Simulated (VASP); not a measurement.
Ni:

```
CELL_PARAMETERS angstrom
0.00000 1.74570 1.74570
1.74570 0.00000 1.74570
1.74570 1.74570 0.00000
ATOMIC_POSITIONS crystal
Ni 0.00000 0.00000 0.00000
```

Base run:

```yaml
Program: VASP 6.6.1
Functional: LDA
Potentials_or_basis: VASP PAW LDA potentials, release 64 (Ni)
Cutoff: 520 eV
k_mesh: 24 × 24 × 24
Occupations: gaussian, width 0.15 eV
Spin: collinear spin, ferromagnetic start
Starting_moments: "[0.5] μB"
Fixed_moment: 0.5 μB
```

Its results: pressure -13.2 GPa; site moments Ni +0.51 μB.

Problem. The run is repeated on the same cell with these changes: fixed moment from 0.5 μB to 0.625 μB; moments at the start from [0.5] to [0.62]. What comes out?

Solution. Pressure -12.7 GPa; site moments Ni +0.63 μB.

Caveats: the cell stands under tension; the total moment is fixed, so each spin has its own Fermi level and the state may be an excited one.

Timing: of two timed runs behind this (LDA single point), the shorter took 2 min of wall time and the longer 2.2 min, on one MPI rank of virtual AMD Turin. Launch command: `mpirun -np 1 vasp_std > vasp.out`. The hosts were shared with other jobs, which can slow a run.
